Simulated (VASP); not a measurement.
# Sn (Fd-3m) in VASP: elastic constants with PBEsol

Aim: the elastic constants of Sn with PBEsol.

Everything below comes from runs of VASP 6.6.1. Logs are shortened: lines on timing, memory, paths and dates and some standing lists are left out, and cuts for length are marked.

## 1. The cell of the first run

It takes space group Fd-3m (No. 227, cubic). Conventional cell: a = 6.336 Å, b = 6.336 Å, c = 6.336 Å, α = 90.00°, β = 90.00°, γ = 90.00°. Sn (site symmetry -43m) has 4 Sn at 2.74 Å within 3.6 Å.

This isn't the form of Sn at room conditions, which is tetragonal (white tin).

## 2. Elastic constants, PBEsol

File INCAR:

```
  PREC = Accurate
  ENCUT = 600
  EDIFF = 1E-8
  ISMEAR = -1
  SIGMA = 0.1
  LREAL = False
  LASPH = True
  NELM = 100
  ALGO = Normal
  ISIF = 3
  LWAVE = False
  LCHARG = False
  GGA = PS
  IBRION = 6
  NFREE = 2
  POTIM = 0.015
  NSW = 1
  KPAR = 4
```

File KPOINTS:

```
regular mesh
0
Gamma
  14 14 14
```

File POSCAR:

```
Sn
1.0
    0.0000000000      3.1680328296      3.1680328296
    3.1680328296      0.0000000000      3.1680328296
    3.1680328296      3.1680328296      0.0000000000
Sn
2
Direct
    0.5000000000      0.5000000000      0.5000000000
    0.7500000000      0.7500000000      0.7500000000
```

Potentials or basis: VASP PAW PBE potentials, release 64 (Sn_d).

Run with:

```sh
cat potpaw_PBE.64/Sn_d/POTCAR > POTCAR
mpirun -np 4 vasp_std > vasp.out
```

OUTCAR:

```text
PREC = Accurate
   ENCUT = 600
   EDIFF = 1E-8
   ISMEAR = -1
   LREAL = False
   LASPH = True
   NELM = 100
   ISIF = 3
   GGA = PS
   IBRION = 6
   NFREE = 2
   POTIM = 0.015
   NSW = 1

 ion  position               nearest neighbor table
   1  0.500  0.500  0.500-   2 2.74   2 2.74   2 2.74   2 2.74
   2  0.750  0.750  0.750-   1 2.74   1 2.74   1 2.74   1 2.74

  LATTYP: Found a face centered cubic cell.
 ALAT       =     6.3360656592

  Lattice vectors:

 A1 = (   0.0000000000,   3.1680328296,   3.1680328296)
 A2 = (   3.1680328296,   0.0000000000,   3.1680328296)
 A3 = (   3.1680328296,   3.1680328296,   0.0000000000)

Analysis of symmetry for initial positions (statically):
=====================================================================
 Subroutine PRICEL returns:
 Original cell was already a primitive cell.

 Routine SETGRP: Setting up the symmetry group for a
 face centered cubic supercell.

 Subroutine GETGRP returns: Found 48 space group operations
 (whereof 24 operations were pure point group operations)
 out of a pool of 48 trial point group operations.

The static configuration has the point symmetry T_d .
 The point group associated with its full space group is O_h .

Analysis of symmetry for dynamics (positions and initial velocities):
=====================================================================
 Subroutine PRICEL returns:
 Original cell was already a primitive cell.

 Routine SETGRP: Setting up the symmetry group for a
 face centered cubic supercell.

 Subroutine GETGRP returns: Found 48 space group operations
 (whereof 24 operations were pure point group operations)
 out of a pool of 48 trial point group operations.

The dynamic configuration has the point symmetry T_d .
 The point group associated with its full space group is O_h .

 Subroutine INISYM returns: Found 48 space group operations
 (whereof 24 operations are pure point group operations),
 and found     1 'primitive' translations

----------------------------------------------------------------------------------------

                                     Primitive cell

  volume of cell :      63.5915

  direct lattice vectors                    reciprocal lattice vectors
     0.000000000  3.168032830  3.168032830    -0.157826647  0.157826647  0.157826647
     3.168032830  0.000000000  3.168032830     0.157826647 -0.157826647  0.157826647
     3.168032830  3.168032830  0.000000000     0.157826647  0.157826647 -0.157826647

  length of vectors
     4.480274994  4.480274994  4.480274994     0.273363772  0.273363772  0.273363772

  position of ions in fractional coordinates (direct lattice)
     0.500000000  0.500000000  0.500000000
     0.750000000  0.750000000  0.750000000

  ion indices of the primitive-cell ions
   primitive index   ion index
                 1           1
                 2           2

----------------------------------------------------------------------------------------

 KPOINTS: regular mesh

Automatic generation of k-mesh.
 Grid dimensions read from file:
 generate k-points for:   14   14   14

 Generating k-lattice:

  Cartesian coordinates                     Fractional coordinates (reciprocal lattice)
    -0.011273332  0.011273332  0.011273332     0.071428571  0.000000000  0.000000000
     0.011273332 -0.011273332  0.011273332     0.000000000  0.071428571  0.000000000
     0.011273332  0.011273332 -0.011273332     0.000000000  0.000000000  0.071428571

  Length of vectors
     0.019525984  0.019525984  0.019525984

  Shift w.r.t. Gamma in fractional coordinates (k-lattice)
     0.000000000  0.000000000  0.000000000

 Subroutine IBZKPT returns following result:
 ===========================================

 Found    104 irreducible k-points:

 Following reciprocal coordinates:
            Coordinates               Weight
[... 54 lines left out ...]
   NELECT =      28.0000    total number of electrons
   NUPDOWN=      -1.0000    fix difference up-down
   EMIN   =  10.00;   EMAX   =-10.00  energy-range for DOS
   EFERMI =   0.00;   METHOD = LEGACY
   ISMEAR =    -1;   SIGMA  =   0.10  broadening in eV -4-tet -1-fermi 0-gaus
   EFERMI_NEDOS =   21; number of points for ismear=-14 and -15
   IALGO  =     38    algorithm
   IMIX   =      4    mixing-type and parameters
     AMIX     =   0.40;   BMIX     =  1.00
     AMIX_MAG =   1.60;   BMIX_MAG =  1.00
  volume/ion in A,a.u.               =      31.80       214.57
  Fermi-wavevector in a.u.,A,eV,Ry     =   1.245454  2.353568 21.104768  1.551157
  Thomas-Fermi vector in A             =   2.379676
   LORBIT       =      0    0 simple, 1 ext, 2 COOP (PROOUT), +10 PAW based schemes
   GGA     = PS    functional components
   LHFCALC =     F    Hartree Fock is set to
   AEXX    =    0.0000 exact exchange contribution
   IVDW    =     0    specifies the selected vdW correction
   LEPSILON=     F    determine dielectric tensor
   LRPA    =     F    only Hartree local field effects (RPA)
 finite differences with symmetry
 non-spin polarized calculation
  energy-cutoff  :      600.00
  volume of cell :       63.59
 maximum number of plane-waves:      2154
   NGX = 17   NGY = 17   NGZ = 17

--------------------------------------- Ionic step        1  -------------------------------------------

 number of electron      28.0000002 magnetization

 Free energy of the ion-electron system (eV)
  ---------------------------------------------------
  ext. energy  EPLUGINS =         0.00000000
  ---------------------------------------------------
  free energy    TOTEN  =        -8.37929379 eV

  energy without entropy =       -8.37589265  energy(sigma->0) =       -8.37759322

------------------------ aborting loop because EDIFF is reached ----------------------------------------

  FORCE on cell =-STRESS in cart. coord.  units (eV):
  Direction    XX          YY          ZZ          XY          YZ          ZX
  --------------------------------------------------------------------------------------
  -------------------------------------------------------------------------------------
  Total        1.9680592      1.9680592      1.9680592      0.0000000      0.0000000      0.0000000
  in kB       49.5849325     49.5849325     49.5849325      0.0000000      0.0000000      0.0000000
  external PRESSURE =      49.5849325 kB  Pullay stress =       0.0000000 kB
[... 89 lines left out ...]
  FREE ENERGIE OF THE ION-ELECTRON SYSTEM (eV)
  ---------------------------------------------------
  free  energy   TOTEN  =        -8.3459477016 eV

  energy  without entropy=       -8.3426852217  energy(sigma->0) =       -8.34431646

[... ionic steps 4 to 12 ...]

--------------------------------------- Ionic step       13  -------------------------------------------

 number of electron      28.0000000 magnetization

------------------------ aborting loop because EDIFF is reached ----------------------------------------
[... 67 lines left out ...]
--------------------------------------- Ionic step       15  -------------------------------------------

 number of electron      28.0000001 magnetization

 Free energy of the ion-electron system (eV)
  ---------------------------------------------------
  ext. energy  EPLUGINS =         0.00000000
  ---------------------------------------------------
  free energy    TOTEN  =        -8.37824416 eV

  energy without entropy =       -8.37484152  energy(sigma->0) =       -8.37654284

 E-fermi :   6.3723     XC(G=0):  -9.3851

 val. band max:        6.3668413120   @ k =   0.0000   0.0000   0.0000
 cond. band min:       6.3815065456   @ k =   0.4286   0.0000   0.0000
 fundamental gap:      0.0146652335
 Fermi energy:         6.3723495821

 k-point     1 :       0.0000    0.0000    0.0000
  band No.  band energies     occupation
      1     -15.4886      2.00000
      2     -15.4827      2.00000
      3     -15.4762      2.00000
      4     -15.4114      2.00000
      5     -15.4112      2.00000
      6     -15.0374      2.00000
[... 481 lines left out ...]
      5     -15.3237      2.00000
      6     -15.1519      2.00000
[... 10 lines left out ...]
     17      10.4314      0.00000
     18      10.4931      0.00000

 [... further k-points ...]

------------------------ aborting loop because EDIFF is reached ----------------------------------------

  FORCE on cell =-STRESS in cart. coord.  units (eV):
  Direction    XX          YY          ZZ          XY          YZ          ZX
  --------------------------------------------------------------------------------------
  -------------------------------------------------------------------------------------
  Total        1.9675095      1.9703450      1.9703450      0.0000000     -0.1769413      0.0000000
  in kB       49.5710826     49.6425232     49.6425232      0.0000000     -4.4580066      0.0000000
  external PRESSURE =      49.6187097 kB  Pullay stress =       0.0000000 kB
[... 17 lines left out ...]
  FREE ENERGIE OF THE ION-ELECTRON SYSTEM (eV)
  ---------------------------------------------------
  free  energy   TOTEN  =        -8.3782441631 eV

  energy  without entropy=       -8.3748415239  energy(sigma->0) =       -8.37654284

 INTERNAL STRAIN TENSORS FROM STRAINED CELLS
 ============================================

 INTERNAL STRAIN TENSOR FOR ION    1 for displacements in x,y,z  (eV/Angst):
          X           Y           Z          XY          YZ          ZX
  --------------------------------------------------------------------------------
  x    -0.00000    -0.00000    -0.00000    -0.00000    11.80588     0.00000
  y    -0.00000     0.00000    -0.00000     0.00000     0.00000    11.80694
  z    -0.00000    -0.00000     0.00000    11.80753    -0.00000     0.00000

 INTERNAL STRAIN TENSORS FROM DISPLACED ATOMS
 ============================================

 INTERNAL STRAIN TENSOR FOR ION    1 for displacements in x,y,z  (eV/Angst):
          X           Y           Z          XY          YZ          ZX
  --------------------------------------------------------------------------------
  x    -0.00000     0.00000     0.00000     0.00000    11.79964     0.00000
  y     0.00000     0.00000     0.00000     0.00000     0.00000    11.79964
  z     0.00000     0.00000    -0.00000    11.79964     0.00000     0.00000

 INTERNAL STRAIN TENSOR FOR ION    2 for displacements in x,y,z  (eV/Angst):
          X           Y           Z          XY          YZ          ZX
  --------------------------------------------------------------------------------
  x     0.00000    -0.00000    -0.00000     0.00000   -11.79964     0.00000
  y    -0.00000    -0.00000    -0.00000     0.00000     0.00000   -11.79964
  z    -0.00000    -0.00000     0.00000   -11.79964     0.00000     0.00000

 Eigenvectors and eigenvalues of the dynamical matrix
 ----------------------------------------------------

   1 f  =    6.196653 THz    38.934722 2PiTHz  206.698110 cm-1    25.627288 meV
             X         Y         Z           dx          dy          dz
      3.168033  3.168033  3.168033     0.707107    0.000000    0.000000
      4.752049  4.752049  4.752049    -0.707107    0.000000    0.000000
[... 16 lines left out ...]
   5 f  =    0.000000 THz     0.000000 2PiTHz    0.000000 cm-1     0.000000 meV
             X         Y         Z           dx          dy          dz
      3.168033  3.168033  3.168033     0.707107    0.000000    0.000000
      4.752049  4.752049  4.752049     0.707107    0.000000    0.000000

   6 f/i=    0.000000 THz     0.000000 2PiTHz    0.000001 cm-1     0.000000 meV
             X         Y         Z           dx          dy          dz
      3.168033  3.168033  3.168033     0.000000   -0.270598   -0.653281
      4.752049  4.752049  4.752049     0.000000   -0.270598   -0.653281

--------------------------------------------------------------------------------------------------------

 ELASTIC MODULI CONTR FROM IONIC RELAXATION (kBar)
 Direction    XX          YY          ZZ          XY          YZ          ZX
 --------------------------------------------------------------------------------
 XX          -0.0000      0.0000      0.0000     -0.0000      0.0000     -0.0000
 YY           0.0000     -0.0000     -0.0000     -0.0000     -0.0000     -0.0000
 ZZ           0.0000     -0.0000     -0.0000      0.0000     -0.0000     -0.0000
 XY          -0.0000     -0.0000      0.0000   -376.1654      0.0000      0.0000
 YZ           0.0000     -0.0000     -0.0000      0.0000   -376.1654      0.0000
 ZX          -0.0000     -0.0000     -0.0000      0.0000      0.0000   -376.1654
 --------------------------------------------------------------------------------

 TOTAL ELASTIC MODULI (kBar)
 Direction    XX          YY          ZZ          XY          YZ          ZX
 --------------------------------------------------------------------------------
 XX         798.1930    495.3154    495.3154      0.0000      0.0000     -0.0000
 YY         495.3154    798.1930    495.3154     -0.0000     -0.0000     -0.0000
 ZZ         495.3154    495.3154    798.1930      0.0000     -0.0000     -0.0000
 XY           0.0000     -0.0000      0.0000    288.0054      0.0000      0.0000
 YZ           0.0000     -0.0000     -0.0000      0.0000    288.0054      0.0000
 ZX          -0.0000     -0.0000     -0.0000      0.0000      0.0000    288.0054
 --------------------------------------------------------------------------------
```

Run time: 56 min. Hardware: 4 MPI ranks of Oxide Virtual Turin-like, shared host; peak memory 1.4 GiB.

What came out:

```yaml
Elastic_constants_C11_C12_C44: 85, 54, 29 GPa
Voigt_bulk_modulus: 65 GPa
Highest_phonon_frequency_at_Γ: 207 cm⁻¹
```

Phonon frequencies in cm⁻¹ (negative: imaginary):
| q point | frequencies |
| --- | --- |
| (0.000, 0.000, 0.000) | 0 0 0 207 207 207 |

Elastic tensor in Voigt notation (GPa, in the Cartesian axes of the cell as first typed):
```
85 54 54  0  0  0
54 85 54  0  0  0
54 54 85  0  0  0
 0  0  0 29  0  0
 0  0  0  0 29  0
 0  0  0  0  0 29
```

Clamped-ion elastic tensor (GPa):
```
85 54 54  0  0  0
54 85 54  0  0  0
54 54 85  0  0  0
 0  0  0 66  0  0
 0  0  0  0 66  0
 0  0  0  0  0 66
```

Pressure term: the cell is under a pressure of 5.0 GPa, the mean of the first three numbers on the first "in kB" line of OUTCAR. By convention, VASP's IBRION = 6 tables give the curvature of the energy in logarithmic strain, while the moduli and stability follow from the slopes of stress against strain. In a stressed cell the two differ by the pressure in the nine constants of the upper-left block (C11, C12, …, C33). So 5.0 GPa was added to those nine, and the others, such as C44, are unchanged. That makes C11 85 GPa in place of 80, and the Voigt bulk modulus 65 GPa in place of 60. The table in the OUTCAR excerpt is as VASP printed it.

Caveat: the cell is under stress, which shifts elastic constants; the PAW data sets were made with another functional, which shifts forces and pressure a little; spin-orbit coupling is left out, which moves the levels of the heavy elements.
